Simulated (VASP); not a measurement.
Input of a VASP 6.6.1 run:

INCAR

```
SYSTEM = W
ALGO = Normal
EDIFF = 1E-7
EDIFFG = -0.01
ENCUT = 500
GGA = PE
GGA_COMPAT = .FALSE.
IBRION = 2
ISIF = 3
ISMEAR = -1
LASPH = .TRUE.
LCHARG = .FALSE.
LREAL = .FALSE.
LWAVE = .FALSE.
NELM = 120
NELMIN = 4
NSW = 80
PREC = Accurate
SIGMA = 0.05
```

The input KPOINTS:

```
k-points
0
G
  9 9 9
  0 0 0
```

File POSCAR:

```
W
1.0
   -1.5823000000      1.5823000000      1.5823000000
    1.5823000000     -1.5823000000      1.5823000000
    1.5823000000      1.5823000000     -1.5823000000
W
1
Direct
    0.0000000000      0.0000000000      0.0000000000
```

Potentials or basis: VASP PAW PBE potentials, release 64 (W_sv).

Command:

```console
$ cat potpaw_PBE.64/W_sv/POTCAR > POTCAR
$ mpirun -np 1 vasp_std > vasp.out
```

Problem. What does it give for the band gap on the k mesh?

Solution. Zero (band 7 reaches 15.09 eV, above the bottom of band 8 at 9.98 eV).

Problem. Predict the relaxed cell.

Solution. a = 2.758 Å, b = 2.758 Å, c = 2.758 Å, α = 109.47°, β = 109.47°, γ = 109.47°.

Step by step:
```csv
step,energy change (eV),largest force (eV/Å),pressure (GPa),volume (Å³)
1,0.0000,0.0000,5.99,15.85
2,0.0568,0.0000,-17.19,17.24
3,-0.0055,0.0000,-0.18,16.16
4,-0.0055,0.0000,-0.01,16.15
```

Caveat: spin-orbit coupling is left out, which moves the levels of the heavy elements. Zero-point motion and thermal expansion aren't in these numbers.

The PBE cell relaxation behind this took 22 s of wall time on one MPI rank of Intel Xeon 8259CL. The host was shared with other jobs.
